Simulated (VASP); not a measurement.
# CdSe (P6_3mc) in VASP: notebook

Runs on CdSe. Level: PBEsol. Tasks: single point.

Program: VASP 6.6.1. These are calculated values, not measurements. Logs are shortened: lines on timing, memory, paths and dates and some standing lists are left out, and cuts for length are marked.

## Step 1: The cell of the first run

It takes space group P6_3mc (No. 186, hexagonal). The conventional cell has a = 4.124 Å, b = 4.124 Å, c = 7.240 Å, α = 90.00°, β = 90.00°, γ = 120.00°. Cd (site symmetry 3m) has 4 Se at 2.54 to 2.72 Å within 3.4 Å. Se (site symmetry 3m) has 4 Cd at 2.54 to 2.72 Å within 3.4 Å.

## Step 2: Single point, PBEsol

INCAR

```
  PREC = Accurate
  ENCUT = 400
  EDIFF = 1E-6
  ISMEAR = -1
  SIGMA = 0.05
  LREAL = F
  LASPH = T
  NELM = 120
  ALGO = Normal
  ISIF = 2
  LWAVE = F
  LCHARG = F
  GGA = PS
  NBANDS = 26
  GGA_COMPAT = F
```

KPOINTS

```
regular mesh
0
Gamma
  6 6 4
```

POSCAR

```
CdSe
1.0
    4.1235010000      0.0000000000      0.0000000000
   -2.0617510000      3.5710570000      0.0000000000
    0.0000000000      0.0000000000      7.2395100000
Cd Se
2 2
Direct
    0.3333330000      0.6666670000      0.0001280000
    0.6666670000      0.3333330000      0.5001280000
    0.3333330000      0.6666670000      0.3758720000
    0.6666670000      0.3333330000      0.8758720000
```

Potentials or basis: VASP PAW PBE potentials, release 64 (Cd, Se).

Command:

```bash
$ cat potpaw_PBE.64/Cd/POTCAR potpaw_PBE.64/Se/POTCAR > POTCAR
$ mpirun -np 1 vasp_std > vasp.out
```

OUTCAR:

```text
PREC = Accurate
   ENCUT = 400
   EDIFF = 1E-6
   ISMEAR = -1
   LREAL = F
   LASPH = T
   NELM = 120
   ISIF = 2
   GGA = PS

 ion  position               nearest neighbor table
   1  0.333  0.667  0.000-   4 2.54   4 2.54   4 2.54   3 2.72
   2  0.667  0.333  0.500-   3 2.54   3 2.54   3 2.54   4 2.72
   3  0.333  0.667  0.376-   2 2.54   2 2.54   2 2.54   1 2.72
   4  0.667  0.333  0.876-   1 2.54   1 2.54   1 2.54   2 2.72

  LATTYP: Found a hexagonal cell.
 ALAT       =     4.1235010000
 C/A-ratio  =     1.7556707274

  Lattice vectors:

 A1 = (   4.1235010000,   0.0000000000,   0.0000000000)
 A2 = (  -2.0617510000,   3.5710570000,   0.0000000000)
 A3 = (   0.0000000000,   0.0000000000,   7.2395100000)

Analysis of symmetry for initial positions (statically):
=====================================================================
 Subroutine PRICEL returns:
 Original cell was already a primitive cell.

 Routine SETGRP: Setting up the symmetry group for a
 hexagonal supercell.

 Subroutine GETGRP returns: Found 12 space group operations
 (whereof  6 operations were pure point group operations)
 out of a pool of 24 trial point group operations.

The static configuration has the point symmetry C_3v.
 The point group associated with its full space group is C_6v.

Analysis of symmetry for dynamics (positions and initial velocities):
=====================================================================
 Subroutine PRICEL returns:
 Original cell was already a primitive cell.

 Routine SETGRP: Setting up the symmetry group for a
 hexagonal supercell.

 Subroutine GETGRP returns: Found 12 space group operations
 (whereof  6 operations were pure point group operations)
 out of a pool of 24 trial point group operations.

The dynamic configuration has the point symmetry C_3v.
 The point group associated with its full space group is C_6v.

 Subroutine INISYM returns: Found 12 space group operations
 (whereof  6 operations are pure point group operations),
 and found     1 'primitive' translations

----------------------------------------------------------------------------------------

                                     Primitive cell

  volume of cell :     106.6036

  direct lattice vectors                    reciprocal lattice vectors
     4.123501000  0.000000000  0.000000000     0.242512370  0.140014601  0.000000000
    -2.061751000  3.571057000  0.000000000     0.000000000  0.280029134  0.000000000
     0.000000000  0.000000000  7.239510000     0.000000000  0.000000000  0.138130896

  length of vectors
     4.123501000  4.123501580  7.239510000     0.280029174  0.280029134  0.138130896

  position of ions in fractional coordinates (direct lattice)
     0.333333000  0.666667000  0.000128000
     0.666667000  0.333333000  0.500128000
     0.333333000  0.666667000  0.375872000
     0.666667000  0.333333000  0.875872000

  ion indices of the primitive-cell ions
   primitive index   ion index
                 1           1
                 2           2
                 3           3
                 4           4

----------------------------------------------------------------------------------------

 KPOINTS: regular mesh

Automatic generation of k-mesh.
 Grid dimensions read from file:
 generate k-points for:    6    6    4

 Generating k-lattice:

  Cartesian coordinates                     Fractional coordinates (reciprocal lattice)
     0.040418728  0.023335767  0.000000000     0.166666667  0.000000000  0.000000000
     0.000000000  0.046671522  0.000000000     0.000000000  0.166666667  0.000000000
     0.000000000  0.000000000  0.034532724     0.000000000  0.000000000  0.250000000

  Length of vectors
     0.046671529  0.046671522  0.034532724

  Shift w.r.t. Gamma in fractional coordinates (k-lattice)
     0.000000000  0.000000000  0.000000000

 Subroutine IBZKPT returns following result:
 ===========================================

 Found     21 irreducible k-points:

 Following reciprocal coordinates:
            Coordinates               Weight
  0.000000  0.000000  0.000000      1.000000
  0.166667 -0.000000  0.000000      6.000000
  0.333333  0.000000  0.000000      6.000000
  0.500000 -0.000000  0.000000      3.000000
  0.166667  0.166667  0.000000      6.000000
  0.333333  0.166667  0.000000     12.000000
[... 13 lines left out ...]
  0.333333  0.166667  0.500000     12.000000
  0.333333  0.333333  0.500000      2.000000
   k-points           NKPTS =     21   k-points in BZ     NKDIM =     21   number of bands    NBANDS=     26
   number of dos      NEDOS =    301   number of ions     NIONS =      4
   total plane-waves  NPLWV =  37632
   dimension x,y,z NGX =    28 NGY =   28 NGZ =   48
   dimension x,y,z NGXF=    56 NGYF=   56 NGZF=   96
   ions per type =               2   2
   NGX,Y,Z   is equivalent  to a cutoff of  11.29, 11.29, 11.02 a.u.
   NGXF,Y,Z  is equivalent  to a cutoff of  22.58, 22.58, 22.05 a.u.
 SYSTEM =  unknown system
   PREC   = accura    normal or accurate (medium, high low for compatibility)
   ISTART =      0    job   : 0-new  1-cont  2-samecut
   ICHARG =      2    charge: 1-file 2-atom 10-const
   ISPIN  =      1    spin polarized calculation?
   LNONCOLLINEAR =      F non collinear calculations
   LSORBIT =      F    spin-orbit coupling
   LASPH  =      T    aspherical Exc in radial PAW
   ENCUT  =  400.0 eV  29.40 Ry    5.42 a.u.   6.72  6.72 11.81*2*pi/ulx,y,z
   NELM   =    120;   NELMIN=  2; NELMDL= -5     # of ELM steps
   EDIFF  = 0.1E-05   stopping-criterion for ELM
   LREAL  =      F    real-space projection
   EDIFFG = 0.1E-04   stopping-criterion for IOM
   NSW    =      0    number of steps for IOM
   IBRION =     -1    ionic relax: 0-MD 1-quasi-New 2-CG
   NFREE  =      0    steps in history (QN), initial steepest desc. (CG)
   ISIF   =      2    stress and relaxation
   ISYM   =      2    0-nonsym 1-usesym 2-fastsym
   POTIM  = 0.5000    time-step for ionic-motion
   TEBEG  =    0.0;   TEEND  =   0.0 temperature during run
   PSTRESS=    0.0 pullay stress
   NELECT =      36.0000    total number of electrons
   NUPDOWN=      -1.0000    fix difference up-down
   EMIN   =  10.00;   EMAX   =-10.00  energy-range for DOS
   EFERMI =   0.00;   METHOD = LEGACY
   ISMEAR =    -1;   SIGMA  =   0.05  broadening in eV -4-tet -1-fermi 0-gaus
   EFERMI_NEDOS =   21; number of points for ismear=-14 and -15
   IALGO  =     38    algorithm
   IMIX   =      4    mixing-type and parameters
     AMIX     =   0.40;   BMIX     =  1.00
     AMIX_MAG =   1.60;   BMIX_MAG =  1.00
  volume/ion in A,a.u.               =      26.65       179.85
  Fermi-wavevector in a.u.,A,eV,Ry     =   1.140035  2.154354 17.683228  1.299681
  Thomas-Fermi vector in A             =   2.276738
   LORBIT       =      0    0 simple, 1 ext, 2 COOP (PROOUT), +10 PAW based schemes
   GGA     = PS    functional components
   LHFCALC =     F    Hartree Fock is set to
   AEXX    =    0.0000 exact exchange contribution
   IVDW    =     0    specifies the selected vdW correction
   LEPSILON=     F    determine dielectric tensor
   LRPA    =     F    only Hartree local field effects (RPA)
 non-spin polarized calculation
  energy-cutoff  :      400.00
  volume of cell :      106.60
 maximum number of plane-waves:      1962
 NGX is ok and might be reduce to    28

 number of electron      36.0000027 magnetization

 Free energy of the ion-electron system (eV)
  ---------------------------------------------------
  ext. energy  EPLUGINS =         0.00000000
  ---------------------------------------------------
  free energy    TOTEN  =       -12.14619446 eV

  energy without entropy =      -12.14612644  energy(sigma->0) =      -12.14616045

 E-fermi :   1.6542     XC(G=0):  -9.3413

 val. band max:        1.3630543390   @ k =   0.0000   0.0000   0.0000
 cond. band min:       1.8990680384   @ k =   0.0000   0.0000   0.0000
 fundamental gap:      0.5360136993
 Fermi energy:         1.6541754342

 k-point     1 :       0.0000    0.0000    0.0000
  band No.  band energies     occupation
      1     -11.7068      2.00000
      2     -11.3429      2.00000
      3      -6.8892      2.00000
      4      -6.8892      2.00000
      5      -6.8307      2.00000
      6      -6.8307      2.00000
[... 18 lines left out ...]
     25       8.4058      0.00000
     26       8.5802      0.00000

 k-point     2 :       0.1667   -0.0000    0.0000
  band No.  band energies     occupation
      1     -11.6032      2.00000
      2     -11.2840      2.00000
      3      -6.8475      2.00000
      4      -6.8262      2.00000
      5      -6.7886      2.00000
      6      -6.7776      2.00000
[... 18 lines left out ...]
     25       8.2808      0.00000
     26       9.1023      0.00000

 k-point     3 :       0.3333    0.0000    0.0000
  band No.  band energies     occupation
      1     -11.3807      2.00000
      2     -11.1765      2.00000
      3      -6.7788      2.00000
      4      -6.7547      2.00000
      5      -6.6726      2.00000
      6      -6.6307      2.00000
[... 18 lines left out ...]
     25       8.9648      0.00000
     26       9.8207      0.00000

 k-point     4 :       0.5000   -0.0000    0.0000
  band No.  band energies     occupation
      1     -11.2523      2.00000
      2     -11.1379      2.00000
      3      -6.7552      2.00000
      4      -6.7433      2.00000
      5      -6.6245      2.00000
      6      -6.5543      2.00000
[... 18 lines left out ...]
     25       8.9587      0.00000
     26      10.9586      0.00000

 k-point     5 :       0.1667    0.1667    0.0000
  band No.  band energies     occupation
      1     -11.4393      2.00000
      2     -11.2016      2.00000
      3      -6.8057      2.00000
      4      -6.7490      2.00000
      5      -6.6874      2.00000
      6      -6.6840      2.00000
[... 18 lines left out ...]
     25       8.9228      0.00000
     26       8.9484      0.00000

 k-point     6 :       0.3333    0.1667    0.0000
  band No.  band energies     occupation
      1     -11.2543      2.00000
      2     -11.1388      2.00000
      3      -6.7861      2.00000
      4      -6.6906      2.00000
      5      -6.6296      2.00000
      6      -6.5630      2.00000
[... 340 lines left out ...]
 k-point    18 :       0.5000   -0.0000    0.5000
  band No.  band energies     occupation
      1     -11.1911      2.00000
      2     -11.1910      2.00000
      3      -6.7048      2.00000
      4      -6.7048      2.00000
      5      -6.6884      2.00000
      6      -6.6883      2.00000
[... 18 lines left out ...]
     25       9.3015      0.00000
     26       9.3015      0.00000

 k-point    19 :       0.1667    0.1667    0.5000
  band No.  band energies     occupation
      1     -11.3182      2.00000
      2     -11.3182      2.00000
      3      -6.7594      2.00000
      4      -6.7594      2.00000
      5      -6.7080      2.00000
      6      -6.7080      2.00000
[... 18 lines left out ...]
     25       8.8563      0.00000
     26       8.8563      0.00000

 k-point    20 :       0.3333    0.1667    0.5000
  band No.  band energies     occupation
      1     -11.1924      2.00000
      2     -11.1924      2.00000
      3      -6.7097      2.00000
      4      -6.7097      2.00000
      5      -6.6597      2.00000
      6      -6.6597      2.00000
[... 18 lines left out ...]
     25       9.4707      0.00000
     26       9.4707      0.00000

 k-point    21 :       0.3333    0.3333    0.5000
  band No.  band energies     occupation
      1     -11.1517      2.00000
      2     -11.1517      2.00000
      3      -6.7031      2.00000
      4      -6.7030      2.00000
      5      -6.6237      2.00000
      6      -6.6237      2.00000
[... 18 lines left out ...]
     25      10.2122      0.00000
     26      10.2123      0.00000

------------------------ aborting loop because EDIFF is reached ----------------------------------------

  FORCE on cell =-STRESS in cart. coord.  units (eV):
  Direction    XX          YY          ZZ          XY          YZ          ZX
  --------------------------------------------------------------------------------------
  -------------------------------------------------------------------------------------
  Total        4.1757955      4.1757964     -0.8040146     -0.0000006      0.0000000      0.0000000
  in kB       62.7592508     62.7592642    -12.0837701     -0.0000088      0.0000000      0.0000000
  external PRESSURE =      37.8115816 kB  Pullay stress =       0.0000000 kB

 VOLUME and BASIS-vectors are now :
 -----------------------------------------------------------------------------
  energy-cutoff  :      400.00
  volume of cell :      106.60
      direct lattice vectors                 reciprocal lattice vectors
     4.123501000  0.000000000  0.000000000     0.242512370  0.140014601  0.000000000
    -2.061751000  3.571057000  0.000000000     0.000000000  0.280029134  0.000000000
     0.000000000  0.000000000  7.239510000     0.000000000  0.000000000  0.138130896

 POSITION                                       TOTAL-FORCE (eV/Angst)
 -----------------------------------------------------------------------------------
     -0.00000      2.38071      0.00093        -0.000000      0.000000      0.590934
      2.06175      1.19035      3.62068         0.000000      0.000000      0.590934
     -0.00000      2.38071      2.72113         0.000000      0.000000     -0.590934
      2.06175      1.19035      6.34088        -0.000000     -0.000000     -0.590934
 -----------------------------------------------------------------------------------
    total drift:                               -0.001210      0.000698      0.000496

  FREE ENERGIE OF THE ION-ELECTRON SYSTEM (eV)
  ---------------------------------------------------
  free  energy   TOTEN  =       -12.1461944558 eV

  energy  without entropy=      -12.1461264408  energy(sigma->0) =      -12.14616045
```

Run time: 33 s. Hardware: 1 thread of Intel Xeon 8481C, shared host; peak memory 0.2 GiB.

Results:

* Free energy: -12.1462 eV
* Pressure: 3.8 GPa
* Largest force: 0.591 eV/Å
* Band gap on the k mesh: 0.54 eV

Forces in eV/Å, atoms in the order of the input:
```
Cd   0.000  0.000  0.591
Cd   0.000  0.000  0.591
Se   0.000  0.000 -0.591
Se   0.000  0.000 -0.591
```

Stress tensor (GPa, compression positive):
```
 6.28  0.00  0.00
 0.00  6.28  0.00
 0.00  0.00 -1.21
```

Levels at points of the mesh, in eV from the valence-band top:
| k point | band 15 | band 16 | band 17 | band 18 | band 19 | band 20 | band 21 | band 22 |
| --- | --- | --- | --- | --- | --- | --- | --- | --- |
| (0.00, 0.00, 0.00) | -0.68 | -0.38 | 0.00 | 0.00 | 0.54 | 2.43 | 5.36 | 6.01 |
| (0.50, 0.00, 0.00) | -2.98 | -1.97 | -1.60 | -0.98 | 2.98 | 3.37 | 4.29 | 5.58 |
| (0.00, 0.00, 0.50) | -0.35 | -0.35 | -0.35 | -0.35 | 2.40 | 2.40 | 5.47 | 5.47 |
| (0.50, 0.00, 0.50) | -1.77 | -1.77 | -1.51 | -1.51 | 2.62 | 2.62 | 4.60 | 4.60 |

Caveat: the stress differs along the axes, from -1 to 6 GPa; semilocal functionals underestimate gaps, and a narrow one can read as zero; the PAW data sets were made with another functional, which shifts forces and pressure a little.

## Step 3: Single point, PBEsol

This run uses another cell than the first one, of 26.82 Å³/atom.

INCAR

```
SYSTEM = CdSe
PREC = Accurate
ENCUT = 400
EDIFF = 1E-6
ISMEAR = -1
SIGMA = 0.05
LREAL = .FALSE.
LASPH = .TRUE.
NELM = 120
ALGO = Normal
ISIF = 2
LWAVE = .FALSE.
LCHARG = .FALSE.
GGA = PS
NBANDS = 26
GGA_COMPAT = .FALSE.
```

KPOINTS

```
Automatic mesh
0
G
  6 6 4
  0 0 0
```

POSCAR

```
CdSe
1.0
    4.1235012202      0.0000002887      0.0000000000
   -2.0617508601      3.5710566649      0.0000000000
    0.0000000000      0.0000000000      7.2866575323
Cd Se
2 2
Direct
    0.3333330000      0.6666670000      0.0089520000
    0.6666670000      0.3333330000      0.5089520000
    0.3333330000      0.6666670000      0.3670480000
    0.6666670000      0.3333330000      0.8670480000
```

Potentials or basis: VASP PAW PBE potentials, release 64 (Cd, Se).

Command:

```bash
$ cat potpaw_PBE.64/Cd/POTCAR potpaw_PBE.64/Se/POTCAR > POTCAR
$ mpirun -np 1 vasp_std > vasp.out
```

Wall time 39 s (1 thread of Intel Xeon 8481C, shared host); peak memory 0.2 GiB.

The run converged. Its results:

```yaml
Free_energy: -12.2268 eV
Pressure: 2.5 GPa
Largest_force: 0.008 eV/Å
Band_gap_on_the_k_mesh: 0.38 eV
```

Forces in eV/Å, atoms in the order of the input:
```
Cd   0.000  0.000  0.008
Cd   0.000  0.000  0.008
Se   0.000  0.000 -0.008
Se   0.000  0.000 -0.008
```

Stress tensor (GPa, compression positive):
```
3.68 0.00 0.00
0.00 3.68 0.00
0.00 0.00 0.02
```

Levels at points of the mesh, in eV from the valence-band top:
```tsv
k point	band 15	band 16	band 17	band 18	band 19	band 20	band 21	band 22
(0.00, 0.00, 0.00)	-0.74	-0.50	0.00	0.00	0.38	2.61	5.39	6.02
(0.50, 0.00, 0.00)	-3.15	-1.92	-1.81	-0.82	2.91	3.42	4.15	5.50
(0.00, 0.00, 0.50)	-0.39	-0.39	-0.39	-0.39	2.44	2.44	5.50	5.50
(0.50, 0.00, 0.50)	-1.91	-1.91	-1.41	-1.41	2.46	2.46	4.71	4.71
```

Caveat: semilocal functionals underestimate gaps, and a narrow one can read as zero; the PAW data sets were made with another functional, which shifts forces and pressure a little.
